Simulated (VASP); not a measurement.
Input of a VASP 6.6.1 run:

INCAR

```
SYSTEM = Ba8Cu5Se2O12
ALGO = Normal
EDIFF = 1E-6
ENCUT = 520
GGA = PE
GGA_COMPAT = .FALSE.
ISIF = 2
ISMEAR = -1
LASPH = .TRUE.
LCHARG = .FALSE.
LREAL = .FALSE.
LWAVE = .FALSE.
NBANDS = 128
NELECT = 220.0
NELM = 120
PREC = Accurate
SIGMA = 0.05
```

Contents of KPOINTS:

```
k-points
0
G
  1 1 1
  0 0 0
```

POSCAR

```
Ba8Cu5Se2O12
1.0
    8.0174350000      0.0000000000      0.0000000000
    0.0000000000      8.0174350000      0.0000000000
    0.0000000000      0.0000000000      8.0174350000
Ba Cu Se O
8 5 2 12
Direct
    0.2647230692      0.7320795242      0.2115514501
    0.7636606970      0.2324558914      0.2586612801
    0.2215047581      0.2637377166      0.7660554778
    0.2730174925      0.1967462162      0.2590105190
    0.7549421978      0.2499552538      0.7570625767
    0.2346261616      0.7991458615      0.7155904600
    0.7677891994      0.7333392787      0.2610186425
    0.7516119557      0.7582474944      0.7626753444
   -0.0011474992      0.4984012967     -0.0021952158
    0.4746904715     -0.0055254580      0.0002369835
    0.5314916803     -0.0118990675      0.5162000066
    0.0243469389      0.5331630378      0.4872381254
    0.4733932985      0.5256169835     -0.0148551251
   -0.0254071283     -0.0194825402     -0.0017337216
    0.4502188044      0.5187444613      0.5238208978
    0.5325019785     -0.0145058862      0.2382682242
   -0.0176240905      0.5259163311      0.2589855733
    0.2404634400      0.5235839143      0.0224635435
    0.3154874346      0.0230123475      0.5042011566
    0.4582014073      0.2322563264      0.0220644134
   -0.0339759537      0.2818856654      0.5247688319
    0.0298599240      0.5555143260      0.7538321171
    0.5025547448      0.0334146769      0.7819209011
    0.7390892474     -0.0092797759      0.5123708518
    0.7455376938      0.4717967779     -0.0281885665
    0.0455881463      0.7632490940      0.4636769740
    0.5287975518      0.7531835306     -0.0384038037
```

Potentials or basis: VASP PAW PBE potentials, release 64 (Ba_sv, Cu, Se, O).

Command:

```sh
$ cat potpaw_PBE.64/Ba_sv/POTCAR potpaw_PBE.64/Cu/POTCAR potpaw_PBE.64/Se/POTCAR potpaw_PBE.64/O/POTCAR > POTCAR
$ mpirun -np 1 vasp_gam > vasp.out
```

Question: What does it give for the largest force?

Answer: 3.213 eV/Å.

Forces in eV/Å, atoms in the order of the input:
```
Ba  -0.276  1.885  2.457
Ba   0.157  0.094  0.276
Ba   0.615  0.031 -0.817
Ba  -1.173  0.964  0.800
Ba  -0.446 -0.217 -0.567
Ba   0.141 -0.187  0.235
Ba  -1.067  1.172  0.288
Ba   0.699 -0.355 -1.143
Cu  -0.472  0.609  0.199
Cu   2.048  0.260  1.128
Cu  -2.689  0.659 -0.225
Cu  -0.652 -1.260  1.654
Cu   1.751 -1.916 -0.195
Se   0.483  0.636  0.442
Se   0.670 -0.459 -0.358
O   -0.508 -0.460 -0.078
O    0.388 -1.612 -1.460
O   -0.508 -1.450 -1.259
O   -1.315  0.156  0.310
O   -0.076  0.610 -0.192
O    0.642  1.436 -0.529
O   -0.201 -0.849 -0.478
O   -0.114 -0.052 -2.137
O    3.187 -0.405  0.074
O    0.242  0.634  0.729
O   -0.201 -0.498 -0.086
O   -1.322  0.575  0.932
```

Caveat: the k points lie up to 0.78 Å⁻¹ apart; the cell carries a net charge on a neutralising background, which shifts energy and pressure; the atoms stand as in a frame of molecular dynamics.

Time and hardware: the PBE single point behind this (27 atoms in its input) needed 4.4 min of wall time on one MPI rank of Intel Xeon (Emerald Rapids). The host was shared, so the time is rough.
